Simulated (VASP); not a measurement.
Set up this calculation in VASP 6.6.1, as the native input.

```yaml
Task: single point
Functional: LDA
Potentials_or_basis: VASP PAW LDA potentials, release 64 (Cd, S)
Cutoff: 520 eV
k_mesh: 14 × 14 × 14
Occupations: fermi-dirac, width 0.08 eV
Spin: no spin polarisation
Dipole_correction: no
Further_INCAR_settings: ALGO = Normal; EDIFF = 1e-07; NBANDS = 16
```

The structure of CdS lies in POSCAR:

```
CdS
1.0
    0.0000000000      2.8782620995      2.8782620995
    2.8782620995      0.0000000000      2.8782620995
    2.8782620995      2.8782620995      0.0000000000
Cd S
1 1
Direct
    0.0000000000      0.0000000000      0.0000000000
    0.7500000000      0.7500000000      0.7500000000
```

The input as run:

INCAR

```
ALGO = Normal
EDIFF = 1E-7
ENCUT = 520
ISIF = 2
ISMEAR = -1
LASPH = True
LCHARG = True
LELF = True
LREAL = False
LVHAR = True
LWAVE = False
NBANDS = 16
NELM = 100
PREC = Accurate
SIGMA = 0.08
```

KPOINTS

```
k-points
0
Gamma
  14 14 14
```

Potentials or basis: VASP PAW LDA potentials, release 64 (Cd, S).

The run is started by

```console
$ cat potpaw_LDA.64/Cd/POTCAR potpaw_LDA.64/S/POTCAR > POTCAR
$ mpirun -np 1 vasp_std > vasp.out
```

Results of the run:

The pressure is 0.6 GPa and the band gap on the k mesh is 0.98 eV.

Run time: 100 s on 1 thread of Oxide Virtual Turin-like Processor, with other jobs on the host, peak memory 0.17 GiB.
